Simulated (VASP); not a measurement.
A run of VASP 6.6.1 is set up as follows.

INCAR

```
SYSTEM = Nb4SiSb2
PREC = Accurate
ENCUT = 500
EDIFF = 1E-6
ISMEAR = 0
SIGMA = 0.1
LREAL = .False.
LASPH = .True.
NELM = 120
ALGO = Normal
ISIF = 2
LWAVE = .False.
LCHARG = .True.
GGA = PE
LELF = .True.
LVHAR = .True.
NBANDS = 79
GGA_COMPAT = .False.
```

Contents of KPOINTS:

```
regular mesh
0
Gamma
  4 4 4
  0 0 0
```

Contents of POSCAR:

```
Nb4SiSb2
1.0
   -5.1819000000      5.1819000000      2.4575500000
    5.1819000000     -5.1819000000      2.4575500000
    5.1819000000      5.1819000000     -2.4575500000
Nb Si Sb
8 2 4
Direct
    0.0853000000      0.7930500000      0.8783500000
    0.9147000000      0.2069500000      0.1216500000
    0.7930500000      0.9147000000      0.7077500000
    0.2069500000      0.0853000000      0.2922500000
    0.4147000000      0.2930500000      0.7077500000
    0.5853000000      0.7069500000      0.2922500000
    0.7069500000      0.4147000000      0.1216500000
    0.2930500000      0.5853000000      0.8783500000
    0.2500000000      0.2500000000      0.0000000000
    0.7500000000      0.7500000000      0.0000000000
    0.8596300000      0.6403700000      0.5000000000
    0.1403700000      0.3596300000      0.5000000000
    0.6403700000      0.1403700000      0.7807400000
    0.3596300000      0.8596300000      0.2192600000
```

Potentials or basis: VASP PAW PBE potentials, release 64 (Nb_sv, Si, Sb).

Command:

```sh
$ cat potpaw_PBE.64/Nb_sv/POTCAR potpaw_PBE.64/Si/POTCAR potpaw_PBE.64/Sb/POTCAR > POTCAR
$ mpirun -np 1 vasp_std > vasp.out
```

**Question.** What does it give for the pressure?

**Answer.** 3.1 GPa.

**Question.** What does it give for the band gap on the k mesh?

**Answer.** Zero (bands 66 and 67 overlap by 0.56 eV).

**Question.** Predict the largest force.

**Answer.** 0.146 eV/Å.

Stress tensor (GPa, compression positive):
```
2.96 0.00 0.00
0.00 2.96 0.00
0.00 0.00 3.38
```

Caveat: the cell stands under pressure; spin-orbit coupling is left out, which moves the levels of the heavy elements.

Timing: the PBE single point behind this (14 atoms in its input) took 8.5 min of wall time on one MPI rank of Intel Xeon (Emerald Rapids). The host was shared with other jobs.
